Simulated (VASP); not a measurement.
# VMo3Se8 (P-6m2) in VASP: single point with PBE

Aim: the single point of VMo3Se8 with PBE.

Everything below comes from runs of VASP 6.6.1. Logs are shortened: lines on timing, memory, paths and dates and some standing lists are left out, and cuts for length are marked.

**1. The cell of the first run**

It takes space group P-6m2 (No. 187, hexagonal). Conventional cell: a = 3.325 Å, b = 3.325 Å, c = 29.822 Å, α = 90.00°, β = 90.00°, γ = 120.00°. Within 3.4 Å of V (site symmetry -6m2) lie 6 Se at 2.50 Å and 6 V at 3.33 Å. Mo (site symmetry 3m) has 6 Se at 2.54 Å and 6 Mo at 3.33 Å within 3.4 Å. Within 3.4 Å of Mo (site symmetry -6m2) lie 6 Se at 2.54 Å and 6 Mo at 3.33 Å. Se (site symmetry 3m) has 3 Mo at 2.54 Å and 7 Se at 3.33 Å within 3.4 Å. Within 3.4 Å of Se (site symmetry 3m) lie 3 Mo at 2.54 Å and 7 Se at 3.33 Å. Within 3.4 Å of Se (site symmetry 3m) lie 3 V at 2.50 Å and 7 Se at 3.20 to 3.33 Å. Se (site symmetry 3m) has 3 Mo at 2.54 Å and 7 Se at 3.33 Å within 3.4 Å.

**2. Single point, PBE, collinear spin, ferromagnetic start**

File INCAR:

```
SYSTEM = VMo3Se8
PREC = Accurate ; ENCUT = 500
EDIFF = 1E-6 ; ISMEAR = 0
SIGMA = 0.1 ; LREAL = .FALSE.
LASPH = .TRUE. ; NELM = 200
ALGO = Normal ; ISIF = 2
LWAVE = .FALSE. ; LCHARG = .FALSE.
ISPIN = 2 ; MAGMOM = 1 0 0 0 0 0 0 0 0 0 0 0
LORBIT = 11 ; LMAXMIX = 4
GGA = PE ; NBANDS = 68
GGA_COMPAT = .FALSE.
```

File KPOINTS:

```
Automatic mesh
0
G
  6 6 1
  0 0 0
```

File POSCAR:

```
VMo3Se8
1.0
    3.3250714000      0.0000000000      0.0000000000
   -1.6625357000      2.8795963000      0.0000000000
    0.0000000000      0.0000000000     29.8224211000
V Mo Se
1 3 8
Direct
    0.0000000000      0.0000000000      0.0000000000
    0.3333333000      0.6666667000      0.2469930000
    0.3333333000      0.6666667000      0.7530070000
    0.0000000000      0.0000000000      0.5000000000
    0.0000000000      0.0000000000      0.3029060000
    0.0000000000      0.0000000000      0.8089180000
    0.3333333000      0.6666667000      0.0537190000
    0.3333333000      0.6666667000      0.5559120000
    0.0000000000      0.0000000000      0.1910820000
    0.0000000000      0.0000000000      0.6970940000
    0.3333333000      0.6666667000      0.9462810000
    0.3333333000      0.6666667000      0.4440880000
```

Potentials or basis: VASP PAW PBE potentials, release 64 (V_sv, Mo_sv, Se).

Started as:

```sh
cat potpaw_PBE.64/V_sv/POTCAR potpaw_PBE.64/Mo_sv/POTCAR potpaw_PBE.64/Se/POTCAR > POTCAR
mpirun -np 1 vasp_std > vasp.out
```

OUTCAR:

```text
SYSTEM = VMo3Se8
   PREC = Accurate
   ENCUT = 500
   EDIFF = 1E-6
   ISMEAR = 0
   LREAL = .FALSE.
   LASPH = .TRUE.
   NELM = 200
   ISIF = 2
   ISPIN = 2
   LORBIT = 11
   GGA = PE

 ion  position               nearest neighbor table
   1  0.000  0.000  0.000-   7 2.50  11 2.50   7 2.50  11 2.50   7 2.50  11 2.50
   2  0.333  0.667  0.247-   9 2.54   9 2.54   9 2.54   5 2.54   5 2.54   5 2.54
   3  0.333  0.667  0.753-   6 2.54   6 2.54   6 2.54  10 2.54  10 2.54  10 2.54
   4  0.000  0.000  0.500-   8 2.54  12 2.54   8 2.54  12 2.54   8 2.54  12 2.54
   5  0.000  0.000  0.303-   2 2.54   2 2.54   2 2.54
   6  0.000  0.000  0.809-   3 2.54   3 2.54   3 2.54
   7  0.333  0.667  0.054-   1 2.50   1 2.50   1 2.50
   8  0.333  0.667  0.556-   4 2.54   4 2.54   4 2.54
   9  0.000  0.000  0.191-   2 2.54   2 2.54   2 2.54
  10  0.000  0.000  0.697-   3 2.54   3 2.54   3 2.54
  11  0.333  0.667  0.946-   1 2.50   1 2.50   1 2.50
  12  0.333  0.667  0.444-   4 2.54   4 2.54   4 2.54

  LATTYP: Found a hexagonal cell.
 ALAT       =     3.3250714000
 C/A-ratio  =     8.9689566065

  Lattice vectors:

 A1 = (   3.3250714000,   0.0000000000,   0.0000000000)
 A2 = (  -1.6625357000,   2.8795963000,   0.0000000000)
 A3 = (   0.0000000000,   0.0000000000,  29.8224211000)

Analysis of symmetry for initial positions (statically):
=====================================================================
 Subroutine PRICEL returns:
 Original cell was already a primitive cell.

 Routine SETGRP: Setting up the symmetry group for a
 hexagonal supercell.

 Subroutine GETGRP returns: Found 12 space group operations
 (whereof 12 operations were pure point group operations)
 out of a pool of 24 trial point group operations.

The static configuration has the point symmetry D_3h.

Analysis of symmetry for dynamics (positions and initial velocities):
=====================================================================
 Subroutine PRICEL returns:
 Original cell was already a primitive cell.

 Routine SETGRP: Setting up the symmetry group for a
 hexagonal supercell.

 Subroutine GETGRP returns: Found 12 space group operations
 (whereof 12 operations were pure point group operations)
 out of a pool of 24 trial point group operations.

The dynamic configuration has the point symmetry D_3h.

Analysis of structural, dynamic, and magnetic symmetry:
=====================================================================
 Subroutine PRICEL returns:
 Original cell was already a primitive cell.

 Routine SETGRP: Setting up the symmetry group for a
 hexagonal supercell.
[... 167 lines left out ...]
      2     -56.7899      1.00000
      3     -56.7604      1.00000
      4     -56.7604      1.00000
      5     -34.4478      1.00000
      6     -34.4478      1.00000
[... 451 lines left out ...]
     62       7.0806      0.00000
     63       7.1074      0.00000
 Fermi energy:         4.2121156365

 spin component 2

 k-point     1 :       0.0000    0.0000    0.0000
  band No.  band energies     occupation
      1     -59.6365      1.00000
      2     -56.7900      1.00000
      3     -56.7607      1.00000
      4     -56.7607      1.00000
      5     -33.4694      1.00000
      6     -33.4646      1.00000
[... 451 lines left out ...]
     62       7.0805      0.00000
     63       7.1076      0.00000
 [bands above 63 left out]

------------------------ aborting loop because EDIFF is reached ----------------------------------------

  FORCE on cell =-STRESS in cart. coord.  units (eV):
  Direction    XX          YY          ZZ          XY          YZ          ZX
  --------------------------------------------------------------------------------------
  -------------------------------------------------------------------------------------
  Total        0.2919846      0.2919846      0.3529457      0.0000000      0.0000000      0.0000000
  in kB        1.6383059      1.6383059      1.9803547      0.0000000      0.0000000      0.0000000
  external PRESSURE =       1.7523222 kB  Pullay stress =       0.0000000 kB

 VOLUME and BASIS-vectors are now :
 -----------------------------------------------------------------------------
  energy-cutoff  :      500.00
  volume of cell :      285.55
      direct lattice vectors                 reciprocal lattice vectors
     3.325071400  0.000000000  0.000000000     0.300745422  0.173635450  0.000000000
    -1.662535700  2.879596300  0.000000000     0.000000000  0.347270900  0.000000000
     0.000000000  0.000000000 29.822421100     0.000000000  0.000000000  0.033531818

 POSITION                                       TOTAL-FORCE (eV/Angst)
 -----------------------------------------------------------------------------------
      0.00000      0.00000      0.00000         0.000000      0.000000      0.000000
     -0.00000      1.91973      7.36593        -0.000000     -0.000000      0.005503
     -0.00000      1.91973     22.45649         0.000000      0.000000     -0.005503
      0.00000      0.00000     14.91121         0.000000      0.000000      0.000000
      0.00000      0.00000      9.03339         0.000000      0.000000      0.035389
      0.00000      0.00000     24.12389         0.000000      0.000000      0.041182
     -0.00000      1.91973      1.60203        -0.000000      0.000000      0.011282
     -0.00000      1.91973     16.57864         0.000000      0.000000      0.036406
      0.00000      0.00000      5.69853         0.000000      0.000000     -0.041182
      0.00000      0.00000     20.78903         0.000000      0.000000     -0.035389
     -0.00000      1.91973     28.22039        -0.000000      0.000000     -0.011282
     -0.00000      1.91973     13.24378         0.000000      0.000000     -0.036406
 -----------------------------------------------------------------------------------
    total drift:                                0.000844     -0.000487     -0.000000

  FREE ENERGIE OF THE ION-ELECTRON SYSTEM (eV)
  ---------------------------------------------------
  free  energy   TOTEN  =       -78.1065637755 eV

  energy  without entropy=      -78.1019504972  energy(sigma->0) =      -78.10425714

 total charge

# of ion       s       p       d       tot
------------------------------------------
    1        2.231   6.203   3.042  11.476
    2        2.269   6.178   3.919  12.366
    3        2.269   6.178   3.919  12.366
    4        2.269   6.178   3.919  12.366
    5        1.477   2.323   0.060   3.860
    6        1.478   2.321   0.060   3.859
    7        1.479   2.327   0.046   3.853
    8        1.477   2.323   0.060   3.860
    9        1.478   2.321   0.060   3.859
   10        1.477   2.323   0.060   3.860
   11        1.479   2.327   0.046   3.853
   12        1.477   2.323   0.060   3.860
--------------------------------------------------
tot         20.861  43.325  15.250  79.436

 magnetization (x)

# of ion       s       p       d       tot
------------------------------------------
    1        0.012   0.012   0.948   0.972
    2        0.000   0.000  -0.000  -0.000
    3        0.000   0.000  -0.000  -0.000
    4       -0.000  -0.000  -0.000  -0.000
    5        0.000  -0.000  -0.000  -0.000
    6        0.000   0.000  -0.000   0.000
    7       -0.001  -0.065   0.006  -0.061
    8        0.000  -0.000  -0.000  -0.000
    9        0.000   0.000  -0.000   0.000
   10        0.000  -0.000  -0.000  -0.000
   11       -0.001  -0.065   0.006  -0.061
   12        0.000  -0.000  -0.000  -0.000
--------------------------------------------------
tot          0.009  -0.117   0.958   0.850
```

OSZICAR:

```text
N       E                     dE             d eps       ncg     rms          rms(c)
DAV:   1     0.927528005472E+03    0.92753E+03   -0.52129E+04  2120   0.136E+03
DAV:   2    -0.167677943460E+02   -0.94430E+03   -0.90745E+03  2256   0.360E+02
[... 25 lines left out ...]
DAV:  28    -0.781065995409E+02    0.35447E-05   -0.10992E-05  1896   0.123E-02    0.135E-02
DAV:  29    -0.781065880080E+02    0.11533E-04   -0.88073E-06  2020   0.143E-02    0.129E-02
DAV:  30    -0.781065725336E+02    0.15474E-04   -0.10855E-05  2204   0.168E-02    0.746E-03
DAV:  31    -0.781065631667E+02    0.93669E-05   -0.28106E-05  2220   0.266E-02    0.970E-03
DAV:  32    -0.781065635823E+02   -0.41565E-06   -0.13350E-05  1896   0.114E-02    0.445E-03
DAV:  33    -0.781065637755E+02   -0.19318E-06   -0.20291E-06  1400   0.347E-03
   1 F= -.78106564E+02 E0= -.78104257E+02  d E =-.461328E-02  mag=     0.9748
```

Wall time 11 min (1 thread of AMD EPYC 7R43 (Zen 3), shared host); peak memory 0.5 GiB.

What came out:

| Quantity | Value |
| --- | --- |
| Free energy | -78.1066 eV |
| Pressure | 0.2 GPa |
| Largest force | 0.041 eV/Å |
| Band gap on the k mesh | 0.15 eV (least direct gap 0.69 eV) |
| Net moment | 0.97 μB per cell |
| Site moments | V +0.97; Mo -0.00; Se -0.00, +0.00, -0.06 (each value once) μB |
| Valence electrons inside the program's atomic spheres | V 11.48; Mo 12.37; Se 3.86, 3.85 (each value once) |

Forces on the atoms (eV/Å):
```
V    0.000  0.000  0.000
Mo   0.000  0.000  0.006
Mo   0.000  0.000 -0.006
Mo   0.000  0.000  0.000
Se   0.000  0.000  0.035
Se   0.000  0.000  0.041
Se   0.000  0.000  0.011
Se   0.000  0.000  0.036
Se   0.000  0.000 -0.041
Se   0.000  0.000 -0.035
Se   0.000  0.000 -0.011
Se   0.000  0.000 -0.036
```

Levels at points of the mesh, in eV from the valence-band top:
Spin up:
```csv
k point,band 48,band 49,band 50,band 51,band 52,band 53,band 54,band 55,band 56,band 57
"(0.00, 0.00, 0.00)",-0.76,-0.48,-0.19,-0.17,0.00,2.66,2.66,2.72,2.72,2.73
"(0.50, 0.00, 0.00)",-0.75,-0.75,-0.75,-0.72,-0.72,0.95,1.17,1.76,1.79,1.79
```
Spin down:
```tsv
k point	band 49	band 50	band 51	band 52	band 53	band 54
(0.00, 0.00, 0.00)	-0.43	-0.20	-0.13	0.98	2.72	2.72
(0.50, 0.00, 0.00)	-0.75	-0.75	-0.67	0.15	1.76	1.79
```

Caveat: this functional lacks dispersion, which binds layers or chains, so the pressure and a relaxed spacing across them are unreliable. A k mesh can miss the band edges.
